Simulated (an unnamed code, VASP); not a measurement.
# HfSnSe4 in VASP and in the unnamed code

```
CELL_PARAMETERS angstrom
6.74977 0.00000 -0.02352
0.00000 3.78145 0.00000
-0.14026 0.00000 7.11346
ATOMIC_POSITIONS crystal
Hf 0.50000 0.50000 0.00000
Sn 0.00000 0.00000 0.00000
Se 0.33740 0.00000 0.77603
Se 0.82267 0.50000 0.77717
Se 0.17733 0.50000 0.22283
Se 0.66260 0.00000 0.22397
```

Alike in both runs: functional PBE; k mesh 6 × 10 × 6; occupations gaussian, width 0.1 eV; no spin polarisation.

The unnamed code relaxed the structure, and its values are those at the end. VASP's run is a single point on that final structure, the one shown.

|  | VASP | unnamed code |
| --- | --- | --- |
| version | VASP 6.6.1 | unnamed code |
| potentials or method | VASP PAW PBE potentials, release 64 (Hf_pv, Sn_d, Se), cutoff 520 eV | scalar-relativistic, plane waves, PAW |
| valence electrons in the cell | 48 | 104 |

|  | VASP | unnamed code | unnamed code less VASP |
| --- | --- | --- | --- |
| gap on the k mesh at the Fermi level (eV) | none | none | - |
| pressure (GPa) | -0.1 | 0.0 | +0.12 |
| rms of the force components (eV/Å) | 0.015 | 0.001 | -0.0145 |

A gap of «none» marks a metal or a gap that the smearing closes. The functional is the same, so the differences come from potentials, cutoffs and numerics. VASP's potentials hold 48 valence electrons a cell and the unnamed code's 104, so a difference there can come from the potentials and not from the codes.

Neither program's run includes spin-orbit coupling.

Run times:

|  | VASP | unnamed code |
| --- | --- | --- |
| wall time | not given | 272 s |
| run on | 1 core | 1 thread |
| processor | virtual AMD Turin | AMD EPYC 9R45 (Zen 5) |
| launch command | `mpirun -np 1 vasp_std > vasp.out` | `dft run input.yaml --threads 1 --pin off --max-ram 2560MiB --backend cpu --events-out ev --progress --plain --runs-dir out` |

Each time is that of a single run on a host shared with other jobs, which can slow it. The unnamed code's time covers its whole relaxation, of 8 steps. The unnamed code was a development build.
